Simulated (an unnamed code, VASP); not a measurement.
CoO: VASP beside the unnamed code

```
Co O
1.0
     0.00000    2.07006    2.07006
     2.07006    0.00000    2.07006
     2.07006    2.07006    0.00000
Co O
1 1
Direct
  0.00000 0.00000 0.00000
  0.50000 0.50000 0.50000
```

Alike in both runs: task single point; functional LDA; k mesh 10 × 10 × 10; occupations gaussian, width 0.05 eV; collinear spin; Hubbard terms Co d U = 3.3 eV.

|  | VASP | unnamed code |
| --- | --- | --- |
| version | VASP 6.6.1 | unnamed code |
| potentials or method | VASP PAW LDA potentials, release 64 (Co_sv, O_h) | scalar-relativistic, plane waves, PAW |
| plane-wave cutoff (eV) | 1340 | 420 |
| valence electrons in the cell | 23 | 23 |

The unnamed code gave:

```
pressure (GPa)                                                : 9.7
net moment per atom (μB)                                      : 1.50
size of the moment on the site where the two differ most (μB) : 2.54
```

**Question.** What did VASP give for the same quantities?

**Answer.** Pressure (GPa): -0.1; net moment per atom (μB): 1.50; size of the moment on the site where the two differ most (μB): 2.65.

LDA's correlation is that of Perdew and Zunger in VASP and of Perdew and Wang (1992) in the unnamed code. Site moments also hang on the region over which each program counts them. The programs project onto different local orbitals, so the same U acts differently, and such runs can settle in different states. The unnamed code's warnings: symmetry narrowed by occupation matrices.

Run times:

- unnamed code: 2 s of wall time on 4 threads of an Arm Neoverse V2, started by `dft run input.yaml --threads 4 --pin off --max-ram 8192MiB --backend cpu --events-out ev --progress --plain --runs-dir out`.

Each run was timed once on a host shared with other jobs, which can slow it. A time includes anything else that the run computed. The unnamed code was a development build.
